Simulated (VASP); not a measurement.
# CdP2C (P1) in VASP: settings compared

CdP2C is run at these levels: PBEsol, PBE; tasks: single point.

Program: VASP 6.6.1. These are calculated values, not measurements. Logs are shortened: lines on timing, memory, paths and dates and some standing lists are left out, and cuts for length are marked.

## 1. The cell of the first run

The typed cell holds 16 atoms: a = 6.610 Å, b = 6.610 Å, c = 5.972 Å, α = 90.00°, β = 90.00°, γ = 90.00°.

## 2. Single point, PBEsol

INCAR reads:

```
SYSTEM = CdP2C
PREC     = Accurate       ! precision mode
ENCUT    = 520            ! plane-wave cutoff, eV
EDIFF    = 1E-7           ! SCF threshold, eV
ISMEAR   = -1             ! smearing method
SIGMA    = 0.052          ! smearing width, eV
LREAL    = Auto         
LASPH    = .TRUE.         ! aspherical terms in the spheres
NELM     = 80             ! most SCF steps
ALGO     = Normal         ! electronic algorithm
ISIF     = 2              ! what is computed and relaxed
LWAVE    = .FALSE.        ! write WAVECAR
LCHARG   = .FALSE.        ! write CHGCAR
GGA      = PS             ! functional
NBANDS   = 66             ! bands
```

KPOINTS reads:

```
Automatic mesh
0
G
  2 2 2
  0 0 0
```

POSCAR reads:

```
CdP2C
1.0
    6.6096883275      0.0000000000      0.0000000000
    0.0000000000      6.6096883275      0.0000000000
    0.0000000000      0.0000000000      5.9718372581
Cd P C
4 8 4
Direct
   -0.0087995072     -0.0090264468     -0.0174070383
    0.0098393444      0.5016218369     -0.0085541514
    0.5033152601     -0.0025724360      0.0167333763
    0.5097567136      0.4991050768     -0.0151700383
   -0.0063258656      0.2421344125      0.3546767784
    0.2694223860     -0.0128590027      0.6773580433
    0.0161910811      0.7698538491      0.3389785944
    0.2316510135      0.4814919921      0.6652780088
    0.4993492638      0.2470983379      0.3518769700
    0.7277610928      0.0219787973      0.6785477944
    0.4995905762      0.7367190038      0.3308964921
    0.7319034969      0.5398147119      0.6661814159
    0.2478360429      0.2399070760      0.5206211867
    0.2550666410      0.7471025494      0.5131486120
    0.7293643454      0.2760204278      0.5021776164
    0.7142000902      0.7710767509      0.5278857852
```

Potentials or basis: VASP PAW PBE potentials, release 64 (Cd, P, C).

Launch:

```sh
cat potpaw_PBE.64/Cd/POTCAR potpaw_PBE.64/P/POTCAR potpaw_PBE.64/C/POTCAR > POTCAR
mpirun -np 1 vasp_std > vasp.out
```

OUTCAR:

```text
SYSTEM = CdP2C
   PREC = Accurate
   ENCUT = 520
   EDIFF = 1E-7
   ISMEAR = -1
   LREAL = Auto
   LASPH = .TRUE.
   NELM = 80
   ISIF = 2
   GGA = PS

 ion  position               nearest neighbor table
   1  0.991  0.991  0.983-  10 2.52   7 2.59   6 2.59   5 2.77   3 3.23   2 3.24   2 3.38   3 3.39

   2  0.010  0.502  0.991-   8 2.44  12 2.69   7 2.73   5 2.77   1 3.24   4 3.30   4 3.31   1 3.38

   3  0.503  0.997  0.017-  10 2.51  11 2.55   6 2.55   9 2.59   1 3.23   4 3.30   4 3.32   1 3.39

   4  0.510  0.499  0.985-  12 2.42  11 2.60   8 2.65   9 2.75   3 3.30   2 3.30   2 3.31   3 3.32

   5  0.994  0.242  0.355-  13 1.95  15 1.97   2 2.77   1 2.77   8 2.90
   6  0.269  0.987  0.677-  14 1.87  13 1.92   3 2.55   1 2.59
   7  0.016  0.770  0.339-  14 1.90  16 2.29   1 2.59   2 2.73
   8  0.232  0.481  0.665-  13 1.82  14 1.98   2 2.44   4 2.65   5 2.90
   9  0.499  0.247  0.352-  15 1.78  13 1.94   3 2.59   4 2.75  10 2.88
  10  0.728  0.022  0.679-  16 1.89  15 1.98   3 2.51   1 2.52   9 2.88
  11  0.500  0.737  0.331-  16 1.86  14 1.95   3 2.55   4 2.60  12 2.84
  12  0.732  0.540  0.666-  16 1.74  15 2.00   4 2.42   2 2.69  11 2.84
  13  0.248  0.240  0.521-   8 1.82   6 1.92   9 1.94   5 1.95
  14  0.255  0.747  0.513-   6 1.87   7 1.90  11 1.95   8 1.98
  15  0.729  0.276  0.502-   9 1.78   5 1.97  10 1.98  12 2.00
  16  0.714  0.771  0.528-  12 1.74  11 1.86  10 1.89   7 2.29

  LATTYP: Found a simple tetragonal cell.
 ALAT       =     6.6096883275
 C/A-ratio  =     0.9034975573

  Lattice vectors:

 A1 = (   6.6096883275,   0.0000000000,   0.0000000000)
 A2 = (   0.0000000000,   6.6096883275,   0.0000000000)
 A3 = (   0.0000000000,   0.0000000000,   5.9718372581)

Analysis of symmetry for initial positions (statically):
=====================================================================
 Subroutine PRICEL returns:
 Original cell was already a primitive cell.

 Routine SETGRP: Setting up the symmetry group for a
 simple tetragonal supercell.

 Subroutine GETGRP returns: Found  1 space group operations
 (whereof  1 operations were pure point group operations)
 out of a pool of 16 trial point group operations.

The static configuration has the point symmetry C_1 .

Analysis of symmetry for dynamics (positions and initial velocities):
=====================================================================
 Subroutine PRICEL returns:
 Original cell was already a primitive cell.

 Routine SETGRP: Setting up the symmetry group for a
 simple tetragonal supercell.

 Subroutine GETGRP returns: Found  1 space group operations
 (whereof  1 operations were pure point group operations)
 out of a pool of 16 trial point group operations.

The dynamic configuration has the point symmetry C_1 .

 Subroutine INISYM returns: Found  1 space group operations
 (whereof  1 operations are pure point group operations),
 and found     1 'primitive' translations

----------------------------------------------------------------------------------------

                                     Primitive cell

  volume of cell :     260.8975

  direct lattice vectors                    reciprocal lattice vectors
     6.609688327  0.000000000  0.000000000     0.151293064  0.000000000  0.000000000
     0.000000000  6.609688327  0.000000000     0.000000000  0.151293064  0.000000000
     0.000000000  0.000000000  5.971837258     0.000000000  0.000000000  0.167452654

  length of vectors
     6.609688327  6.609688327  5.971837258     0.151293064  0.151293064  0.167452654

  position of ions in fractional coordinates (direct lattice)
     0.991200493  0.990973553  0.982592962
     0.009839344  0.501621837  0.991445849
     0.503315260  0.997427564  0.016733376
     0.509756714  0.499105077  0.984829962
     0.993674134  0.242134413  0.354676778
     0.269422386  0.987140997  0.677358043
[... 8 lines left out ...]
     0.729364345  0.276020428  0.502177616
     0.714200090  0.771076751  0.527885785

  ion indices of the primitive-cell ions
   primitive index   ion index
                 1           1
                 2           2
                 3           3
                 4           4
                 5           5
                 6           6
[... 8 lines left out ...]
                15          15
                16          16

----------------------------------------------------------------------------------------

 KPOINTS: Automatic mesh

Automatic generation of k-mesh.
 Grid dimensions read from file:
 generate k-points for:    2    2    2

 Generating k-lattice:

  Cartesian coordinates                     Fractional coordinates (reciprocal lattice)
     0.075646532  0.000000000  0.000000000     0.500000000  0.000000000  0.000000000
     0.000000000  0.075646532  0.000000000     0.000000000  0.500000000  0.000000000
     0.000000000  0.000000000  0.083726327     0.000000000  0.000000000  0.500000000

  Length of vectors
     0.075646532  0.075646532  0.083726327

  Shift w.r.t. Gamma in fractional coordinates (k-lattice)
     0.000000000  0.000000000  0.000000000

 Subroutine IBZKPT returns following result:
 ===========================================

 Found      8 irreducible k-points:

 Following reciprocal coordinates:
            Coordinates               Weight
  0.000000  0.000000  0.000000      1.000000
  0.500000  0.000000  0.000000      1.000000
  0.000000  0.500000  0.000000      1.000000
  0.500000  0.500000  0.000000      1.000000
  0.000000  0.000000  0.500000      1.000000
  0.500000  0.000000  0.500000      1.000000
  0.000000  0.500000  0.500000      1.000000
  0.500000  0.500000  0.500000      1.000000
   k-points           NKPTS =      8   k-points in BZ     NKDIM =      8   number of bands    NBANDS=     66
   number of dos      NEDOS =    301   number of ions     NIONS =     16
   total plane-waves  NPLWV = 120000
   dimension x,y,z NGX =    50 NGY =   50 NGZ =   48
   dimension x,y,z NGXF=   100 NGYF=  100 NGZF=   96
   ions per type =               4   8   4
   NGX,Y,Z   is equivalent  to a cutoff of  12.58, 12.58, 13.36 a.u.
   NGXF,Y,Z  is equivalent  to a cutoff of  25.15, 25.15, 26.72 a.u.
 SYSTEM =  CdP2C
   PREC   = accura    normal or accurate (medium, high low for compatibility)
   ISTART =      0    job   : 0-new  1-cont  2-samecut
   ICHARG =      2    charge: 1-file 2-atom 10-const
   ISPIN  =      1    spin polarized calculation?
   LNONCOLLINEAR =      F non collinear calculations
   LSORBIT =      F    spin-orbit coupling
   LASPH  =      T    aspherical Exc in radial PAW
   ENCUT  =  520.0 eV  38.22 Ry    6.18 a.u.  12.29 12.29 11.10*2*pi/ulx,y,z
   NELM   =     80;   NELMIN=  2; NELMDL= -5     # of ELM steps
   EDIFF  = 0.1E-06   stopping-criterion for ELM
   LREAL  =      T    real-space projection
   EDIFFG = 0.1E-05   stopping-criterion for IOM
   NSW    =      0    number of steps for IOM
   IBRION =     -1    ionic relax: 0-MD 1-quasi-New 2-CG
   NFREE  =      0    steps in history (QN), initial steepest desc. (CG)
   ISIF   =      2    stress and relaxation
   ISYM   =      2    0-nonsym 1-usesym 2-fastsym
   POTIM  = 0.5000    time-step for ionic-motion
   TEBEG  =    0.0;   TEEND  =   0.0 temperature during run
   PSTRESS=    0.0 pullay stress
   NELECT =     104.0000    total number of electrons
   NUPDOWN=      -1.0000    fix difference up-down
   EMIN   =  10.00;   EMAX   =-10.00  energy-range for DOS
   EFERMI =   0.00;   METHOD = LEGACY
   ISMEAR =    -1;   SIGMA  =   0.05  broadening in eV -4-tet -1-fermi 0-gaus
   EFERMI_NEDOS =   21; number of points for ismear=-14 and -15
   IALGO  =     38    algorithm
   IMIX   =      4    mixing-type and parameters
     AMIX     =   0.40;   BMIX     =  1.00
     AMIX_MAG =   1.60;   BMIX_MAG =  1.00
  volume/ion in A,a.u.               =      16.31       110.04
  Fermi-wavevector in a.u.,A,eV,Ry     =   1.204840  2.276817 19.750747  1.451639
  Thomas-Fermi vector in A             =   2.340553
   LORBIT       =      0    0 simple, 1 ext, 2 COOP (PROOUT), +10 PAW based schemes
   GGA     = PS    functional components
   LHFCALC =     F    Hartree Fock is set to
   AEXX    =    0.0000 exact exchange contribution
   IVDW    =     0    specifies the selected vdW correction
   LEPSILON=     F    determine dielectric tensor
   LRPA    =     F    only Hartree local field effects (RPA)
 non-spin polarized calculation
  energy-cutoff  :      520.00
  volume of cell :      260.90
 maximum number of plane-waves:      7071
 NGX is ok and might be reduce to    50
   NGX = 25   NGY = 25   NGZ = 23

 number of electron     104.0000012 magnetization

 Free energy of the ion-electron system (eV)
  ---------------------------------------------------
  ext. energy  EPLUGINS =         0.00000000
  ---------------------------------------------------
  free energy    TOTEN  =       -79.50474003 eV

  energy without entropy =      -79.48469549  energy(sigma->0) =      -79.49471776

 E-fermi :   6.0519     XC(G=0): -10.7182

 val. band max:        5.9821336135   @ k =   0.0000   0.0000   0.0000
 cond. band min:       6.1315891582   @ k =   0.0000   0.0000   0.0000
 fundamental gap:      0.1494555448
 Fermi energy:         6.0518514220

 k-point     1 :       0.0000    0.0000    0.0000
  band No.  band energies     occupation
      1     -10.9095      2.00000
      2      -9.3839      2.00000
      3      -9.1999      2.00000
      4      -7.5637      2.00000
      5      -6.8270      2.00000
      6      -6.5467      2.00000
[... 56 lines left out ...]
     63       8.4029      0.00000
     64       8.6178      0.00000

 k-point     2 :       0.5000    0.0000    0.0000
  band No.  band energies     occupation
      1     -10.5384      2.00000
      2     -10.0538      2.00000
      3      -8.8948      2.00000
      4      -8.3171      2.00000
      5      -6.5851      2.00000
      6      -6.2774      2.00000
[... 56 lines left out ...]
     63       9.2188      0.00000
     64       9.5699      0.00000

 k-point     3 :       0.0000    0.5000    0.0000
  band No.  band energies     occupation
      1     -10.3146      2.00000
      2     -10.2953      2.00000
      3      -8.7748      2.00000
      4      -8.6299      2.00000
      5      -6.2098      2.00000
      6      -6.1302      2.00000
[... 56 lines left out ...]
     63       9.2443      0.00000
     64       9.3679      0.00000

 k-point     4 :       0.5000    0.5000    0.0000
  band No.  band energies     occupation
      1      -9.9986      2.00000
      2      -9.8890      2.00000
      3      -9.4746      2.00000
      4      -9.3652      2.00000
      5      -5.9179      2.00000
      6      -5.7845      2.00000
[... 56 lines left out ...]
     63       9.3204      0.00000
     64       9.3876      0.00000

 k-point     5 :       0.0000    0.0000    0.5000
  band No.  band energies     occupation
      1     -10.8435      2.00000
      2      -9.3897      2.00000
      3      -9.2102      2.00000
      4      -7.5613      2.00000
      5      -6.7621      2.00000
      6      -6.5135      2.00000
[... 56 lines left out ...]
     63       9.2356      0.00000
     64       9.4849      0.00000

 k-point     6 :       0.5000    0.0000    0.5000
  band No.  band energies     occupation
      1     -10.4852      2.00000
      2     -10.0129      2.00000
      3      -8.9049      2.00000
      4      -8.3223      2.00000
      5      -6.5468      2.00000
      6      -6.2482      2.00000
[... 56 lines left out ...]
     63       9.0275      0.00000
     64       9.3132      0.00000

 k-point     7 :       0.0000    0.5000    0.5000
  band No.  band energies     occupation
      1     -10.2670      2.00000
      2     -10.2454      2.00000
      3      -8.7787      2.00000
      4      -8.6354      2.00000
      5      -6.3270      2.00000
      6      -6.2177      2.00000
[... 56 lines left out ...]
     63       8.8582      0.00000
     64       9.1719      0.00000

 k-point     8 :       0.5000    0.5000    0.5000
  band No.  band energies     occupation
      1      -9.9580      2.00000
      2      -9.8532      2.00000
      3      -9.4441      2.00000
      4      -9.3316      2.00000
      5      -6.1238      2.00000
      6      -5.9386      2.00000
[... 56 lines left out ...]
     63       9.0368      0.00000
     64       9.2746      0.00000
 [bands above 64 left out]

------------------------ aborting loop because EDIFF is reached ----------------------------------------

  FORCE on cell =-STRESS in cart. coord.  units (eV):
  Direction    XX          YY          ZZ          XY          YZ          ZX
  --------------------------------------------------------------------------------------
  -------------------------------------------------------------------------------------
  Total        1.3082416     -2.2831690     -0.1911301      0.8168445     -0.3417460     -3.5547367
  in kB        8.0339404    -14.0209910     -1.1737344      5.0162598     -2.0986696    -21.8297165
  external PRESSURE =      -2.3869283 kB  Pullay stress =       0.0000000 kB

 VOLUME and BASIS-vectors are now :
 -----------------------------------------------------------------------------
  energy-cutoff  :      520.00
  volume of cell :      260.90
      direct lattice vectors                 reciprocal lattice vectors
     6.609688327  0.000000000  0.000000000     0.151293064  0.000000000  0.000000000
     0.000000000  6.609688327  0.000000000     0.000000000  0.151293064  0.000000000
     0.000000000  0.000000000  5.971837258     0.000000000  0.000000000  0.167452654

 POSITION                                       TOTAL-FORCE (eV/Angst)
 -----------------------------------------------------------------------------------
      6.55153      6.55003      5.86789         0.342881      0.188480      0.271429
      0.06503      3.31556      5.92075        -0.449124     -0.034670      1.113823
      3.32676      6.59269      0.09993        -0.207746      0.233248      0.611272
      3.36933      3.29893      5.88124        -0.679823     -0.451862      0.892129
      6.56788      1.60043      2.11807         0.071769      0.109090     -0.908742
      1.78080      6.52469      4.04507        -0.447224     -0.168106      0.310622
[... 8 lines left out ...]
      4.82087      1.82441      2.99892         0.889489     -0.428684      1.448012
      4.72064      5.09658      3.15245        -0.290192      0.893739     -1.309186
 -----------------------------------------------------------------------------------
    total drift:                               -0.023895     -0.001027     -0.011999

  FREE ENERGIE OF THE ION-ELECTRON SYSTEM (eV)
  ---------------------------------------------------
  free  energy   TOTEN  =       -79.5047400326 eV

  energy  without entropy=      -79.4846954925  energy(sigma->0) =      -79.49471776
```

Wall time 1.9 min (1 thread of Intel Xeon 6975P-C (Granite Rapids), shared host); peak memory 0.37 GiB.

What came out:

```
Free energy            : -79.5047 eV
Pressure               : -0.2 GPa
Largest force          : 1.776 eV/Å
Band gap on the k mesh : 0.15 eV, direct
```

Forces on the atoms (eV/Å):
```
Cd   0.343  0.188  0.271
Cd  -0.449 -0.035  1.114
Cd  -0.208  0.233  0.611
Cd  -0.680 -0.452  0.892
P    0.072  0.109 -0.909
P   -0.447 -0.168  0.311
P    0.187 -0.160 -0.170
P    0.574  0.331  0.288
P   -0.922  0.112 -1.514
P   -0.024  0.679 -0.662
P    0.170  0.064  0.568
P    0.492 -1.114  0.661
C    0.101 -0.425 -0.774
C    0.194  0.171 -0.826
C    0.889 -0.429  1.448
C   -0.290  0.894 -1.309
```

Caveat: the k points lie up to 0.53 Å⁻¹ apart; the PAW data sets were made with another functional, which shifts forces and pressure a little. A k mesh can miss the band edges.

(Continued in part 2 of 2.)
